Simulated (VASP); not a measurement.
# SiO2 (P3_221) in VASP: single point with PBE

Aim: the single point of SiO2 with PBE.

Everything below comes from runs of VASP 6.6.1. Logs are shortened: lines on timing, memory, paths and dates and some standing lists are left out, and cuts for length are marked.

## Step 1: The cell of the first run

Symmetry: P3_221, No. 154, trigonal system. The conventional cell has a = 5.021 Å, b = 5.021 Å, c = 5.509 Å, α = 90.00°, β = 90.00°, γ = 120.00°. Si (site symmetry 2) has 4 O at 1.63 Å within 2.2 Å. O (site symmetry 1) has 2 Si at 1.63 Å within 2.2 Å.

## Step 2: Single point, PBE

Contents of INCAR:

```
  PREC = Accurate
  ENCUT = 600
  EDIFF = 1E-6
  ISMEAR = -1
  SIGMA = 0.01
  LREAL = False
  LASPH = True
  NELM = 120
  ALGO = Normal
  ISIF = 2
  LWAVE = False
  LCHARG = True
  GGA = PE
  LELF = True
  LVHAR = True
  NBANDS = 63
  GGA_COMPAT = False
```

Contents of KPOINTS:

```
Automatic mesh
0
Gamma
  2 2 1
```

Contents of POSCAR:

```
SiO2
1.0
    5.0208190300      0.0000000000      0.0000000000
   -2.5104095150      4.3481568250      0.0000000000
    0.0000000000      0.0000000000     11.0185484200
Si O
6 12
Direct
    0.0000000000      0.4764746600      0.1666666667
    0.5235253400      0.5235253400      0.0000000000
    0.4764746600      0.0000000000      0.3333333333
    0.0000000000      0.4764746600      0.6666666667
    0.5235253400      0.5235253400      0.5000000000
    0.4764746600      0.0000000000      0.8333333333
    0.1585800900      0.7441371900      0.2694252500
    0.5855571000      0.8414199100      0.4360919167
    0.2558628100      0.4144429000      0.1027585833
    0.4144429000      0.2558628100      0.3972414167
    0.8414199100      0.5855571000      0.0639080833
    0.7441371900      0.1585800900      0.2305747500
    0.1585800900      0.7441371900      0.7694252500
    0.5855571000      0.8414199100      0.9360919167
    0.2558628100      0.4144429000      0.6027585833
    0.4144429000      0.2558628100      0.8972414167
    0.8414199100      0.5855571000      0.5639080833
    0.7441371900      0.1585800900      0.7305747500
```

Potentials or basis: VASP PAW PBE potentials, release 64 (Si, O).

Started as:

```
$ cat potpaw_PBE.64/Si/POTCAR potpaw_PBE.64/O/POTCAR > POTCAR
$ mpirun -np 1 vasp_std > vasp.out
```

OUTCAR:

```text
PREC = Accurate
   ENCUT = 600
   EDIFF = 1E-6
   ISMEAR = -1
   LREAL = False
   LASPH = True
   NELM = 120
   ISIF = 2
   GGA = PE

 ion  position               nearest neighbor table
   1  0.000  0.476  0.167-  12 1.63   9 1.63   7 1.63  11 1.63   3 3.12   3 3.12   2 3.12   2 3.12

   2  0.524  0.524  0.000-  14 1.63  11 1.63  16 1.63   9 1.63   6 3.12   6 3.12   1 3.12   1 3.12

   3  0.476  0.000  0.333-   7 1.63  10 1.63  12 1.63   8 1.63   1 3.12   1 3.12   5 3.12   5 3.12
[... 26 lines left out ...]
 A1 = (   5.0208190300,   0.0000000000,   0.0000000000)
 A2 = (  -2.5104095150,   4.3481568250,   0.0000000000)
 A3 = (   0.0000000000,   0.0000000000,  11.0185484200)

Analysis of symmetry for initial positions (statically):
=====================================================================
 Subroutine PRICEL returns following result:

  LATTYP: Found a hexagonal cell.
 ALAT       =     5.0208190300
 C/A-ratio  =     1.0972859562

  Lattice vectors:

 A1 = (   5.0208190300,   0.0000000000,   0.0000000000)
 A2 = (  -2.5104095150,   4.3481568250,   0.0000000000)
 A3 = (   0.0000000000,   0.0000000000,   5.5092742100)

   2 primitive cells build up your supercell.

 Routine SETGRP: Setting up the symmetry group for a
 hexagonal supercell.

 Subroutine GETGRP returns: Found  6 space group operations
 (whereof  2 operations were pure point group operations)
 out of a pool of 24 trial point group operations.

The static configuration has the point symmetry C_2 .
 The point group associated with its full space group is D_3 .

Analysis of symmetry for dynamics (positions and initial velocities):
=====================================================================
 Subroutine PRICEL returns following result:

  LATTYP: Found a hexagonal cell.
 ALAT       =     5.0208190300
 C/A-ratio  =     1.0972859562

  Lattice vectors:

 A1 = (   5.0208190300,   0.0000000000,   0.0000000000)
 A2 = (  -2.5104095150,   4.3481568250,   0.0000000000)
 A3 = (   0.0000000000,   0.0000000000,   5.5092742100)

   2 primitive cells build up your supercell.

 Routine SETGRP: Setting up the symmetry group for a
 hexagonal supercell.

 Subroutine GETGRP returns: Found  6 space group operations
 (whereof  2 operations were pure point group operations)
 out of a pool of 24 trial point group operations.

The dynamic configuration has the point symmetry C_2 .
[... 100 lines left out ...]
   TEBEG  =    0.0;   TEEND  =   0.0 temperature during run
   PSTRESS=    0.0 pullay stress
   NELECT =      96.0000    total number of electrons
   NUPDOWN=      -1.0000    fix difference up-down
   EMIN   =  10.00;   EMAX   =-10.00  energy-range for DOS
   EFERMI =   0.00;   METHOD = LEGACY
   ISMEAR =    -1;   SIGMA  =   0.01  broadening in eV -4-tet -1-fermi 0-gaus
   EFERMI_NEDOS =   21; number of points for ismear=-14 and -15
   IALGO  =     38    algorithm
   IMIX   =      4    mixing-type and parameters
     AMIX     =   0.40;   BMIX     =  1.00
     AMIX_MAG =   1.60;   BMIX_MAG =  1.00
  volume/ion in A,a.u.               =      13.36        90.18
  Fermi-wavevector in a.u.,A,eV,Ry     =   1.205306  2.277697 19.766023  1.452762
  Thomas-Fermi vector in A             =   2.341006
   LORBIT       =      0    0 simple, 1 ext, 2 COOP (PROOUT), +10 PAW based schemes
   GGA     = PE    functional components
   LHFCALC =     F    Hartree Fock is set to
   AEXX    =    0.0000 exact exchange contribution
   IVDW    =     0    specifies the selected vdW correction
   LEPSILON=     F    determine dielectric tensor
   LRPA    =     F    only Hartree local field effects (RPA)
 non-spin polarized calculation
  energy-cutoff  :      600.00
  volume of cell :      240.55
 maximum number of plane-waves:      8040
   NGX = 21   NGY = 21   NGZ = 45

 number of electron      96.0000009 magnetization

 Free energy of the ion-electron system (eV)
  ---------------------------------------------------
  ext. energy  EPLUGINS =         0.00000000
  ---------------------------------------------------
  free energy    TOTEN  =      -142.32642676 eV

  energy without entropy =     -142.32642676  energy(sigma->0) =     -142.32642676

 E-fermi :   0.8741     XC(G=0):  -8.8973

 val. band max:        0.6170356789   @ k =   0.5000   0.0000   0.0000
 cond. band min:       6.3118963648   @ k =   0.0000   0.0000   0.0000
 fundamental gap:      5.6948606859
 Fermi energy:         0.8740537591

 k-point     1 :       0.0000    0.0000    0.0000
  band No.  band energies     occupation
      1     -18.6099      2.00000
      2     -18.1749      2.00000
      3     -18.1749      2.00000
      4     -17.1709      2.00000
      5     -17.1709      2.00000
      6     -16.5740      2.00000
[... 52 lines left out ...]
     59      11.0519      0.00000
     60      11.0559      0.00000

 k-point     2 :       0.5000    0.0000    0.0000
  band No.  band energies     occupation
      1     -18.1574      2.00000
      2     -18.1052      2.00000
      3     -17.7094      2.00000
      4     -17.6853      2.00000
      5     -17.2331      2.00000
      6     -17.1349      2.00000
[... 52 lines left out ...]
     59      10.8477      0.00000
     60      10.8725      0.00000
 [bands above 60 left out]

------------------------ aborting loop because EDIFF is reached ----------------------------------------

  FORCE on cell =-STRESS in cart. coord.  units (eV):
  Direction    XX          YY          ZZ          XY          YZ          ZX
  --------------------------------------------------------------------------------------
  -------------------------------------------------------------------------------------
  Total       -0.3866643     -0.3866643     -0.2489833      0.0000000      0.0000000      0.0000000
  in kB       -2.5753753     -2.5753753     -1.6583519      0.0000000      0.0000000      0.0000000
  external PRESSURE =      -2.2697009 kB  Pullay stress =       0.0000000 kB

 VOLUME and BASIS-vectors are now :
 -----------------------------------------------------------------------------
  energy-cutoff  :      600.00
  volume of cell :      240.55
      direct lattice vectors                 reciprocal lattice vectors
     5.020819030  0.000000000  0.000000000     0.199170692  0.114991253  0.000000000
    -2.510409515  4.348156825  0.000000000     0.000000000  0.229982505  0.000000000
     0.000000000  0.000000000 11.018548420     0.000000000  0.000000000  0.090756056

 POSITION                                       TOTAL-FORCE (eV/Angst)
 -----------------------------------------------------------------------------------
     -1.19615      2.07179      1.83642         0.006586     -0.011407      0.000000
      1.31426      2.27637      0.00000         0.006586      0.011407      0.000000
      2.39229      0.00000      3.67285        -0.013172     -0.000000      0.000000
     -1.19615      2.07179      7.34570         0.006586     -0.011407      0.000000
      1.31426      2.27637      5.50927         0.006586      0.011407      0.000000
      2.39229      0.00000      9.18212        -0.013172     -0.000000      0.000000
[... 10 lines left out ...]
      2.75463      2.54609      6.21345        -0.006686     -0.007077      0.008401
      3.33808      0.68953      8.04987        -0.002785      0.009329      0.008401
 -----------------------------------------------------------------------------------
    total drift:                               -0.000001     -0.000002      0.000000

  FREE ENERGIE OF THE ION-ELECTRON SYSTEM (eV)
  ---------------------------------------------------
  free  energy   TOTEN  =      -142.3264267601 eV

  energy  without entropy=     -142.3264267601  energy(sigma->0) =     -142.32642676
```

OSZICAR:

```text
N       E                     dE             d eps       ncg     rms          rms(c)
DAV:   1     0.675882315304E+03    0.67588E+03   -0.54369E+04   252   0.158E+03
DAV:   2    -0.105711253629E+03   -0.78159E+03   -0.75800E+03   314   0.341E+02
DAV:   3    -0.160362325700E+03   -0.54651E+02   -0.54366E+02   304   0.955E+01
DAV:   4    -0.161145286808E+03   -0.78296E+00   -0.78090E+00   312   0.124E+01
DAV:   5    -0.161161200928E+03   -0.15914E-01   -0.15904E-01   296   0.168E+00    0.351E+01
DAV:   6    -0.142254290010E+03    0.18907E+02   -0.78754E+01   296   0.338E+01    0.163E+01
DAV:   7    -0.142295091521E+03   -0.40802E-01   -0.19343E+00   312   0.508E+00    0.605E+00
DAV:   8    -0.142298185472E+03   -0.30940E-02   -0.87572E-02   304   0.167E+00    0.241E+00
DAV:   9    -0.142323000941E+03   -0.24815E-01   -0.50969E-02   280   0.124E+00    0.432E-01
DAV:  10    -0.142326494125E+03   -0.34932E-02   -0.75665E-03   296   0.342E-01    0.147E-01
DAV:  11    -0.142326394750E+03    0.99375E-04   -0.18017E-03   280   0.182E-01    0.165E-02
DAV:  12    -0.142326417233E+03   -0.22483E-04   -0.54806E-05   336   0.293E-02    0.215E-02
DAV:  13    -0.142326424679E+03   -0.74458E-05   -0.24775E-05   280   0.196E-02    0.482E-03
DAV:  14    -0.142326426759E+03   -0.20801E-05   -0.15898E-06   216   0.554E-03    0.112E-03
DAV:  15    -0.142326426760E+03   -0.81309E-09   -0.15370E-07   208   0.196E-03
   1 F= -.14232643E+03 E0= -.14232643E+03  d E =-.275729E-11
```

Run time: 75 s. Hardware: 1 thread of Intel Xeon 8481C, shared host; peak memory 0.35 GiB.

Results:

```
Free energy            : -142.3264 eV
Pressure               : -0.2 GPa
Largest force          : 0.013 eV/Å
Band gap on the k mesh : 5.69 eV
```

Forces on the atoms (eV/Å):
```
Si   0.007 -0.011  0.000
Si   0.007  0.011  0.000
Si  -0.013  0.000  0.000
Si   0.007 -0.011  0.000
Si   0.007  0.011  0.000
Si  -0.013  0.000  0.000
O    0.009  0.002 -0.008
O   -0.003 -0.009 -0.008
O   -0.007  0.007 -0.008
O    0.009 -0.002  0.008
O   -0.007 -0.007  0.008
O   -0.003  0.009  0.008
O    0.009  0.002 -0.008
O   -0.003 -0.009 -0.008
O   -0.007  0.007 -0.008
O    0.009 -0.002  0.008
O   -0.007 -0.007  0.008
O   -0.003  0.009  0.008
```

Stress tensor (GPa, compression positive):
```
-0.26  0.00  0.00
 0.00 -0.26  0.00
 0.00  0.00 -0.17
```

Levels at points of the mesh, in eV from the valence-band top:
```
           k point  band 44  band 45  band 46  band 47  band 48  band 49  band 50  band 51  band 52  band 53
(0.00, 0.00, 0.00)    -0.32    -0.32    -0.11    -0.11    -0.11     5.69     7.59     7.59     8.79     9.09
(0.50, 0.00, 0.00)    -0.75    -0.58    -0.25    -0.19     0.00     7.85     8.40     8.64     8.96     9.42
```

Caveat: the k points lie up to 0.72 Å⁻¹ apart. A k mesh can miss the band edges.
